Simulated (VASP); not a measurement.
Crystal: W.

```
CELL_PARAMETERS angstrom
2.81942 0.00000 0.00000
-1.40971 2.44169 0.00000
0.00000 0.00000 4.60409
ATOMIC_POSITIONS crystal
W 0.00000 0.00000 0.00000
W 0.33333 0.66667 0.50000
```

This isn't the form of W at room conditions, which is bcc.

| Quantity | Value |
| --- | --- |
| Program | VASP 6.6.1 |
| Task | relaxation of cell and atoms |
| Functional | r2SCAN |
| Potentials or basis | VASP PAW PBE potentials, release 64 (W_sv) |
| Cutoff | 550 eV |
| k mesh | 18 × 18 × 10 |
| Occupations | gaussian, width 0.1 eV |
| Spin | no spin polarisation |

At the start: pressure 7.6 GPa; volume 15.85 Å³/atom.

Question: Where does the relaxation end?

Answer: Over 12 steps the energy falls by 103.5 meV/atom and the volume is 16.37 Å³/atom (+3.3 %); space group P6_3/mmc (No. 194, to 0.1 Å) before and after.

Step by step:
```tsv
step	energy change (eV)	largest force (eV/Å)	pressure (GPa)	volume (Å³)
1	0.0000	0.0000	7.65	31.70
2	-0.0538	0.0000	-18.66	35.19
3	-0.1290	0.0000	-9.51	33.71
4	-0.1673	0.0000	-2.34	33.23
5	-0.1942	0.0000	-5.53	33.42
6	-0.2027	0.0000	3.34	32.36
7	-0.2069	0.0000	-0.03	32.75
8	-0.2069	0.0000	-0.14	32.76
9	-0.2069	0.0000	-0.09	32.76
10	-0.2069	0.0000	-0.11	32.76
11	-0.2069	0.0000	0.05	32.74
12	-0.2069	0.0000	0.01	32.74
```

Final structure:
```
W
1.0
     2.75881    0.00000    0.00000
    -1.37940    2.38920    0.00000
     0.00000    0.00000    4.96760
W
2
Direct
  0.00000 0.00000 0.00000
  0.33333 0.66667 0.50000
```

Caveat: the PAW data sets were made with another functional, which shifts forces and pressure a little.

Cost: the r2SCAN cell relaxation behind this (2 atoms in its input) took 1.7 h of wall time on one MPI rank of virtual AMD Turin. The command was `mpirun -np 1 vasp_std > vasp.out`. The host was shared, so the time is rough.
